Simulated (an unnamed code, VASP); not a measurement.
## BaS in VASP and in the unnamed code

```xyz
2
Lattice="0.0000 3.1286 3.1286 3.1286 0.0000 3.1286 3.1286 3.1286 0.0000" Properties=species:S:1:pos:R:3 pbc="T T T"
Ba    0.0000    0.0000    0.0000
S     3.1286    3.1286    3.1286
```

Change from the starting cell: volume scaled by 0.94, crystal datasets.

Alike in both runs: task electric field gradients; functional PBE; k mesh 8 × 8 × 8; occupations fermi-dirac, width 0.02 eV; no spin polarisation.

```csv
,VASP,unnamed code
version,VASP 6.6.1,unnamed code
potentials or method,"VASP PAW PBE potentials, release 64 (Ba_sv, S), cutoff 520 eV","all-electron PAW with datasets made for the crystal, scalar-relativistic"
```

```tsv
	VASP	unnamed code	unnamed code less VASP
gap on the k mesh at the Fermi level (eV)	1.99	2.10	+0.114
pressure (GPa)	4.8	4.1	-0.75
```

The unnamed code ran all-electron here, and VASP with PAW potentials.

Neither program's run includes spin-orbit coupling.

Time and hardware:

|  | VASP | unnamed code |
| --- | --- | --- |
| wall time | not given | 4.8 s |
| run on | 1 core | 1 thread |
| processor | Intel Xeon Platinum 8259CL (Skylake/Cascade Lake) | Intel Xeon Platinum 8488C (Sapphire Rapids) |
| launch command | `mpirun -np 1 vasp_std > vasp.out` | `dft run input.yaml --threads 1 --pin off --max-ram 3072MiB --backend cpu --events-out ev --progress --plain --runs-dir out` |

Each time is that of a single run on a host shared with other jobs, which can slow it. A run may also have computed things that aren't shown. The unnamed code was a development build.
